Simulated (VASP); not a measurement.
# Zr2O (P4_2/mnm) in VASP: relaxation of cell and atoms with r2SCAN

Aim: the relaxation of cell and atoms of Zr2O with r2SCAN.

All numbers are computed with VASP 6.6.1; they aren't measurements. Logs are shortened: lines on timing, memory, paths and dates and some standing lists are left out, and cuts for length are marked.

### 1 The cell of the first run

Symmetry: P4_2/mnm, No. 136, tetragonal system. The conventional cell has a = 5.415 Å, b = 5.415 Å, c = 3.285 Å, α = 90.00°, β = 90.00°, γ = 90.00°. Zr (site symmetry m2m) has 3 O at 2.19 to 2.32 Å within 2.9 Å. O (site symmetry mmm) has 6 Zr at 2.19 to 2.32 Å within 2.9 Å.

### 2 Relaxation of cell and atoms, r2SCAN

POSCAR

```
Zr2O
1.0
    5.4149104562      0.0000000000      0.0000000000
    0.0000000000      5.4149104562      0.0000000000
    0.0000000000      0.0000000000      3.2851915414
Zr O
4 2
Direct
    0.2865141263      0.2865141263      0.0000000000
    0.2134858737      0.7865141263      0.5000000000
    0.7134858737      0.7134858737      0.0000000000
    0.7865141263      0.2134858737      0.5000000000
    0.0000000000      0.0000000000      0.0000000000
    0.5000000000      0.5000000000      0.5000000000
```

INCAR.step1

```
PREC = Accurate ; ENCUT = 600
ISMEAR = 0 ; SIGMA = 0.1
LREAL = F ; LASPH = T
NELM = 100 ; GGA = PE
ALGO = Normal ; EDIFF = 1E-4
LWAVE = T ; LCHARG = F
KPAR = 4
```

INCAR.step2

```
PREC = Accurate ; ENCUT = 600
EDIFF = 1E-6 ; ISMEAR = 0
SIGMA = 0.1 ; LREAL = F
LASPH = T ; NELM = 100
ALGO = Normal ; ISIF = 3
LWAVE = F ; LCHARG = F
METAGGA = R2SCAN ; LMIXTAU = T
IBRION = 2 ; NSW = 100
EDIFFG = -0.01 ; ISTART = 1
KPAR = 4
```

KPOINTS

```
Automatic mesh
0
Gamma
  8 8 12
```

Potentials or basis: VASP PAW PBE potentials, release 64 (Zr_sv, O).

Launch:

```
cat potpaw_PBE.64/Zr_sv/POTCAR potpaw_PBE.64/O/POTCAR > POTCAR
cp INCAR.step1 INCAR
mpirun -np 4 vasp_std > vasp.out
cp INCAR.step2 INCAR
mpirun -np 4 vasp_std > vasp.out
```

OUTCAR:

```text
PREC = Accurate
   ENCUT = 600
   EDIFF = 1E-6
   ISMEAR = 0
   LREAL = F
   LASPH = T
   NELM = 100
   ISIF = 3
   METAGGA = R2SCAN
   IBRION = 2
   NSW = 100
   EDIFFG = -0.01
   ISTART = 1

 ion  position               nearest neighbor table
   1  0.287  0.287  0.000-   5 2.19   6 2.32   6 2.32   4 3.19   2 3.19   4 3.19   2 3.19   2 3.19
                             2 3.19   4 3.19   4 3.19   3 3.27   3 3.87   3 3.87
   2  0.213  0.787  0.500-   6 2.19   5 2.32   5 2.32   3 3.19   1 3.19   3 3.19   1 3.19   1 3.19
                             1 3.19   3 3.19   3 3.19   4 3.27   4 3.87   4 3.87
   3  0.713  0.713  0.000-   5 2.19   6 2.32   6 2.32   4 3.19   2 3.19   4 3.19   2 3.19   4 3.19
                             4 3.19   2 3.19   2 3.19   1 3.27   1 3.87   1 3.87
   4  0.787  0.213  0.500-   6 2.19   5 2.32   5 2.32   3 3.19   1 3.19   3 3.19   1 3.19   3 3.19
                             3 3.19   1 3.19   1 3.19   2 3.27   2 3.87   2 3.87
   5  0.000  0.000  0.000-   1 2.19   3 2.19   2 2.32   4 2.32   2 2.32   4 2.32
   6  0.500  0.500  0.500-   2 2.19   4 2.19   3 2.32   1 2.32   1 2.32   3 2.32

  LATTYP: Found a simple tetragonal cell.
 ALAT       =     5.4149104562
 C/A-ratio  =     0.6066936043

  Lattice vectors:

 A1 = (   5.4149104562,   0.0000000000,   0.0000000000)
 A2 = (   0.0000000000,   5.4149104562,   0.0000000000)
 A3 = (   0.0000000000,   0.0000000000,   3.2851915414)

Analysis of symmetry for initial positions (statically):
=====================================================================
 Subroutine PRICEL returns:
 Original cell was already a primitive cell.

 Routine SETGRP: Setting up the symmetry group for a
 simple tetragonal supercell.

 Subroutine GETGRP returns: Found 16 space group operations
 (whereof  8 operations were pure point group operations)
 out of a pool of 16 trial point group operations.

The static configuration has the point symmetry D_2h.
 The point group associated with its full space group is D_4h.

Analysis of symmetry for dynamics (positions and initial velocities):
=====================================================================
 Subroutine PRICEL returns:
 Original cell was already a primitive cell.

 Routine SETGRP: Setting up the symmetry group for a
 simple tetragonal supercell.

 Subroutine GETGRP returns: Found 16 space group operations
 (whereof  8 operations were pure point group operations)
 out of a pool of 16 trial point group operations.

The dynamic configuration has the point symmetry D_2h.
 The point group associated with its full space group is D_4h.

 Subroutine INISYM returns: Found 16 space group operations
 (whereof  8 operations are pure point group operations),
 and found     1 'primitive' translations

----------------------------------------------------------------------------------------

                                     Primitive cell

  volume of cell :      96.3259

  direct lattice vectors                    reciprocal lattice vectors
     5.414910456  0.000000000  0.000000000     0.184675261  0.000000000  0.000000000
     0.000000000  5.414910456  0.000000000     0.000000000  0.184675261  0.000000000
     0.000000000  0.000000000  3.285191541     0.000000000  0.000000000  0.304396254

  length of vectors
     5.414910456  5.414910456  3.285191541     0.184675261  0.184675261  0.304396254

  position of ions in fractional coordinates (direct lattice)
     0.286514126  0.286514126  0.000000000
     0.213485874  0.786514126  0.500000000
     0.713485874  0.713485874  0.000000000
     0.786514126  0.213485874  0.500000000
     0.000000000  0.000000000  0.000000000
     0.500000000  0.500000000  0.500000000

  ion indices of the primitive-cell ions
   primitive index   ion index
                 1           1
                 2           2
                 3           3
                 4           4
                 5           5
                 6           6

----------------------------------------------------------------------------------------

 KPOINTS: Automatic mesh

Automatic generation of k-mesh.
 Grid dimensions read from file:
 generate k-points for:    8    8   12

 Generating k-lattice:

  Cartesian coordinates                     Fractional coordinates (reciprocal lattice)
     0.023084408  0.000000000  0.000000000     0.125000000  0.000000000  0.000000000
     0.000000000  0.023084408  0.000000000     0.000000000  0.125000000  0.000000000
     0.000000000  0.000000000  0.025366355     0.000000000  0.000000000  0.083333333

  Length of vectors
     0.023084408  0.023084408  0.025366355

  Shift w.r.t. Gamma in fractional coordinates (k-lattice)
     0.000000000  0.000000000  0.000000000

 Subroutine IBZKPT returns following result:
 ===========================================

 Found    105 irreducible k-points:

 Following reciprocal coordinates:
            Coordinates               Weight
  0.000000  0.000000  0.000000      1.000000
  0.125000  0.000000  0.000000      4.000000
  0.250000  0.000000  0.000000      4.000000
  0.375000  0.000000  0.000000      4.000000
  0.500000  0.000000  0.000000      2.000000
  0.125000  0.125000  0.000000      4.000000
[... 16 lines left out ...]
  0.375000  0.125000  0.083333     16.000000
  0.500000  0.125000  0.083333      8.000000
 [... further k-points ...]
   k-points           NKPTS =    105   k-points in BZ     NKDIM =    105   number of bands    NBANDS=     36
   number of dos      NEDOS =    301   number of ions     NIONS =      6
   total plane-waves  NPLWV =  64512
   dimension x,y,z NGX =    48 NGY =   48 NGZ =   28
   dimension x,y,z NGXF=    96 NGYF=   96 NGZF=   56
   ions per type =               4   2
   NGX,Y,Z   is equivalent  to a cutoff of  14.74, 14.74, 14.17 a.u.
   NGXF,Y,Z  is equivalent  to a cutoff of  29.47, 29.47, 28.34 a.u.
 SYSTEM =  unknown system
   PREC   = accura    normal or accurate (medium, high low for compatibility)
   ISTART =      1    job   : 0-new  1-cont  2-samecut
   ICHARG =      0    charge: 1-file 2-atom 10-const
   ISPIN  =      1    spin polarized calculation?
   LNONCOLLINEAR =      F non collinear calculations
   LSORBIT =      F    spin-orbit coupling
   LASPH  =      T    aspherical Exc in radial PAW
   ENCUT  =  600.0 eV  44.10 Ry    6.64 a.u.  10.81 10.81  6.56*2*pi/ulx,y,z
   NELM   =    100;   NELMIN=  2; NELMDL=  0     # of ELM steps
   EDIFF  = 0.1E-05   stopping-criterion for ELM
   LREAL  =      F    real-space projection
   EDIFFG = -.1E-01   stopping-criterion for IOM
   NSW    =    100    number of steps for IOM
   IBRION =      2    ionic relax: 0-MD 1-quasi-New 2-CG
   NFREE  =      1    steps in history (QN), initial steepest desc. (CG)
   ISIF   =      3    stress and relaxation
   ISYM   =      2    0-nonsym 1-usesym 2-fastsym
   POTIM  = 0.5000    time-step for ionic-motion
   TEBEG  =    0.0;   TEEND  =   0.0 temperature during run
   PSTRESS=    0.0 pullay stress
   NELECT =      60.0000    total number of electrons
   NUPDOWN=      -1.0000    fix difference up-down
   EMIN   =  10.00;   EMAX   =-10.00  energy-range for DOS
   EFERMI =   0.00;   METHOD = LEGACY
   ISMEAR =     0;   SIGMA  =   0.10  broadening in eV -4-tet -1-fermi 0-gaus
   EFERMI_NEDOS =   21; number of points for ismear=-14 and -15
   IALGO  =     38    algorithm
   IMIX   =      4    mixing-type and parameters
     AMIX     =   0.40;   BMIX     =  1.00
     AMIX_MAG =   1.60;   BMIX_MAG =  1.00
  volume/ion in A,a.u.               =      16.05       108.34
  Fermi-wavevector in a.u.,A,eV,Ry     =   1.398119  2.642062 26.595811  1.954737
  Thomas-Fermi vector in A             =   2.521308
   LORBIT       =      0    0 simple, 1 ext, 2 COOP (PROOUT), +10 PAW based schemes
   METAGGA = R2SCAN    functional components
   LHFCALC =     F    Hartree Fock is set to
   AEXX    =    0.0000 exact exchange contribution
   IVDW    =     0    specifies the selected vdW correction
   LEPSILON=     F    determine dielectric tensor
   LRPA    =     F    only Hartree local field effects (RPA)
 conjugate gradient relaxation of ions
 non-spin polarized calculation
 Gauss-broadening in eV      SIGMA  =   0.10
  energy-cutoff  :      600.00
  volume of cell :       96.33
 maximum number of plane-waves:      3256
 NGX is ok and might be reduce to    48

--------------------------------------- Ionic step        1  -------------------------------------------

 number of electron      59.9999997 magnetization

 Free energy of the ion-electron system (eV)
  ---------------------------------------------------
  ext. energy  EPLUGINS =         0.00000000
  ---------------------------------------------------
  free energy    TOTEN  =      -114.65558719 eV

  energy without entropy =     -114.64199693  energy(sigma->0) =     -114.64879206

------------------------ aborting loop because EDIFF is reached ----------------------------------------

  FORCE on cell =-STRESS in cart. coord.  units (eV):
  Direction    XX          YY          ZZ          XY          YZ          ZX
  --------------------------------------------------------------------------------------
  -------------------------------------------------------------------------------------
  Total       -0.1543517     -0.1543517      0.0662769      0.0000000      0.0000000      0.0000000
  in kB       -2.5673126     -2.5673126      1.1023758      0.0000000      0.0000000      0.0000000
  external PRESSURE =      -1.3440832 kB  Pullay stress =       0.0000000 kB
[... 145 lines left out ...]
  energy  without entropy=     -114.6496566305  energy(sigma->0) =     -114.65585698

--------------------------------------- Ionic step        5  -------------------------------------------

 number of electron      59.9999996 magnetization

 Free energy of the ion-electron system (eV)
  ---------------------------------------------------
  ext. energy  EPLUGINS =         0.00000000
  ---------------------------------------------------
  free energy    TOTEN  =      -114.66313082 eV

  energy without entropy =     -114.65058868  energy(sigma->0) =     -114.65685975

 E-fermi :  10.3121     XC(G=0): -12.5444

 val. band max:       10.3096609166   @ k =   0.5000   0.1250   0.0000
 cond. band min:      10.3151075963   @ k =   0.3750   0.3750   0.5000
 fundamental gap:      0.0054466797
 Fermi energy:        10.3121344662

 k-point     1 :       0.0000    0.0000    0.0000
  band No.  band energies     occupation
      1     -40.7077      2.00000
      2     -40.5641      2.00000
      3     -40.5641      2.00000
      4     -40.4858      2.00000
      5     -19.3185      2.00000
      6     -18.3071      2.00000
[... 925 lines left out ...]
     35      12.7578      0.00000
     36      12.7578      0.00000

 [... further k-points ...]

------------------------ aborting loop because EDIFF is reached ----------------------------------------

  FORCE on cell =-STRESS in cart. coord.  units (eV):
  Direction    XX          YY          ZZ          XY          YZ          ZX
  --------------------------------------------------------------------------------------
  -------------------------------------------------------------------------------------
  Total        0.0005865      0.0005865      0.0164593      0.0000000      0.0000000      0.0000000
  in kB        0.0097683      0.0097683      0.2741464      0.0000000      0.0000000      0.0000000
  external PRESSURE =       0.0978943 kB  Pullay stress =       0.0000000 kB
[... 21 lines left out ...]
  FREE ENERGIE OF THE ION-ELECTRON SYSTEM (eV)
  ---------------------------------------------------
  free  energy   TOTEN  =      -114.6631308168 eV

  energy  without entropy=     -114.6505886834  energy(sigma->0) =     -114.65685975

 reached required accuracy - stopping structural energy minimisation
```

Run time: 14 min. Hardware: 4 MPI ranks of Intel Xeon 6975P-C (Granite Rapids), shared host; peak memory 0.51 GiB.

Results:

```
Free energy                           : -114.6631 eV
Relaxed volume                        : 16.03 Å³/atom
Relaxed cell                          : a = 5.406 Å, b = 5.406 Å, c = 3.292 Å, α = 90.00°, β = 90.00°, γ = 90.00°
Space group after relaxing (to 0.1 Å) : P4_2/mnm (No. 136)
Energy gained by relaxing             : 1.3 meV/atom
Ionic steps                           : 5
Pressure after relaxing               : 0.0 GPa
Largest force after relaxing          : 0.004 eV/Å
Band gap on the k mesh                : zero (bands 30 and 31 overlap by 0.79 eV)
```

Forces on the atoms (eV/Å):
```
Zr  -0.003 -0.003  0.000
Zr   0.003 -0.003  0.000
Zr   0.003  0.003  0.000
Zr  -0.003  0.003  0.000
O    0.000  0.000  0.000
O    0.000  0.000  0.000
```

The path:
```
step  energy change (eV)  largest force (eV/Å)  pressure (GPa)  volume (Å³)
   1              0.0000                0.1893           -0.13        96.33
   2             -0.0055                0.0992            0.14        96.14
   3             -0.0072                0.0089            0.43        95.95
   4             -0.0065                0.0252           -0.73        96.61
   5             -0.0075                0.0042            0.01        96.19
```

Final structure:
```
CELL_PARAMETERS angstrom
5.40552 0.00000 0.00000
0.00000 5.40552 0.00000
0.00000 0.00000 3.29202
ATOMIC_POSITIONS crystal
Zr 0.28902 0.28902 0.00000
Zr 0.21098 0.78902 0.50000
Zr 0.71098 0.71098 0.00000
Zr 0.78902 0.21098 0.50000
O 0.00000 0.00000 0.00000
O 0.50000 0.50000 0.50000
```

Caveat: the PAW data sets were made with another functional, which shifts forces and pressure a little.
